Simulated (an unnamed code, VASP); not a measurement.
**CaF: VASP beside the unnamed code**

```xyz
2
Lattice="0.0000 2.5245 2.5245 2.5245 0.0000 2.5245 2.5245 2.5245 0.0000" Properties=species:S:1:pos:R:3 pbc="T T T"
Ca    0.0000    0.0000    0.0000
F     2.5245    2.5245    2.5245
```

Change from the starting cell: species swapped into the BaO type (Fm-3m, No. 225).

Alike in both runs: task relaxation of cell and atoms; functional PBE; k mesh 6 × 6 × 6; occupations gaussian, width 0.1 eV; no spin polarisation.

|  | VASP | unnamed code |
| --- | --- | --- |
| version | VASP 6.6.1 | unnamed code |
| potentials or method | VASP PAW PBE potentials, release 64 (Ca_sv, F), cutoff 600 eV | scalar-relativistic, plane waves, PAW |
| valence electrons in the cell | 17 | 17 |

```csv
,VASP,unnamed code,unnamed code less VASP
"gap on the k mesh at the Fermi level, each at its own relaxed structure (eV)",none,none,-
relaxed volume (Å³/atom),18.54,18.41,-0.125
relaxed cell length with the largest relative difference (Å),3.743,3.734,-0.0084
```

A gap of «none» marks a metal or a gap that the smearing closes.

Noted on VASP's run: the volume moved by over 15 %.

Cost of the runs:

|  | VASP | unnamed code |
| --- | --- | --- |
| wall time | not given | 2.1 s |
| run on | 1 core | 1 thread |
| processor | Intel Xeon Platinum 8375C (Ice Lake) | AMD EPYC 9R14 (Zen 4) |
| launch command | `mpirun -np 1 vasp_std > vasp.out` | `dft run input.yaml --threads 1 --pin off --max-ram 2560MiB --backend cpu --events-out ev --progress --plain --runs-dir out` |

Each time is that of a single run on a host shared with other jobs, which can slow it. The unnamed code's time covers its whole relaxation, of 6 steps. The unnamed code was a development build.
